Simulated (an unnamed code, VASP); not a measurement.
# One calculation of Be2C, two programs

Contents of INCAR:

```
ALGO = Normal
EDIFF = 1E-6
ENCUT = 600
GGA = CA
GGA_COMPAT = F
ISIF = 2
ISMEAR = -1
LASPH = T
LCHARG = T
LELF = T
LREAL = F
LVHAR = T
LWAVE = F
NBANDS = 11
NELM = 120
PREC = Accurate
SIGMA = 0.05
```

Contents of KPOINTS:

```
k-points
0
Gamma
  11 11 11
```

POSCAR

```
Be2C
1.0
    0.0000000000      2.1650000000      2.1650000000
    2.1650000000      0.0000000000      2.1650000000
    2.1650000000      2.1650000000      0.0000000000
C Be
1 2
Direct
    0.0000000000      0.0000000000      0.0000000000
    0.7500000000      0.7500000000      0.7500000000
    0.2500000000      0.2500000000      0.2500000000
```

input.yaml

```yaml
crystal:
  lattice:
    - [0.0, 2.165, 2.165]
    - [2.165, 0.0, 2.165]
    - [2.165, 2.165, 0.0]
  atoms:
    - { symbol: C, position: [0.0, 0.0, 0.0] }
    - { symbol: Be, position: [0.75, 0.75, 0.75] }
    - { symbol: Be, position: [0.25, 0.25, 0.25] }
hamiltonian:
  xc: lda
  pseudopotentials: { kind: paw }
kpoints:
  mp_grid: { grid: [11, 11, 11] }
  band_path:
    path:
      - [[0.0, 0.0, 0.0], [0.5, 0.0, 0.5], [0.5, 0.25, 0.75], [0.375, 0.375, 0.75], [0.0, 0.0, 0.0], [0.5, 0.5, 0.5], [0.625, 0.25, 0.625], [0.5, 0.25, 0.75], [0.5, 0.5, 0.5], [0.375, 0.375, 0.75]]
      - [[0.625, 0.25, 0.625], [0.5, 0.0, 0.5]]
    npoints: 14
scf:
  occupations: { method: fermi_dirac, width: 0.05 }
  n_extra_bands: 7
output:
  forces: true
  stress: true
  eigenvalues: true
  fatbands: true
  write_density: true
  write_potential: true
  elf: true
  volumetric_format: npy
```

Alike in both runs: functional LDA; k mesh 11 × 11 × 11; occupations fermi-dirac, width 0.05 eV; no spin polarisation.

```csv
,VASP,unnamed code
version,VASP 6.6.1,unnamed code
potentials or method,"VASP PAW LDA potentials, release 64 (C, Be)",unnamed-code PAW
plane-wave cutoff (eV),600,420
valence electrons in the cell,8,8
task,single point,band structure
```

The unnamed code gave:

| Property | Result |
| --- | --- |
| gap on the k mesh at the Fermi level (eV) | 1.28 |
| least direct gap on the mesh (eV) | 4.03 |
| pressure (GPa) | -8.7 |

Question: Estimate VASP's values.

Answer: gap on the k mesh at the Fermi level (eV): 1.27; least direct gap on the mesh (eV): 4.02; pressure (GPa): -8.2.

LDA's correlation is that of Perdew and Zunger in VASP and of Perdew and Wang (1992) in the unnamed code.

Noted on the unnamed code's run: the k mesh misses the band edges, so the gap on the mesh is wider than the one along the path.

Time and hardware:

- unnamed code: 2.5 s of wall time on 1 thread of an Intel Xeon at 2.3 GHz, started by `dft run input.yaml --threads 1 --pin off --max-ram 3584MiB --backend cpu --events-out ev --progress --plain --runs-dir out`.

Each run was timed once on a shared host, so it is rough. A time includes anything else that the run computed. The unnamed code was a development build. These times show the scale of the cost.
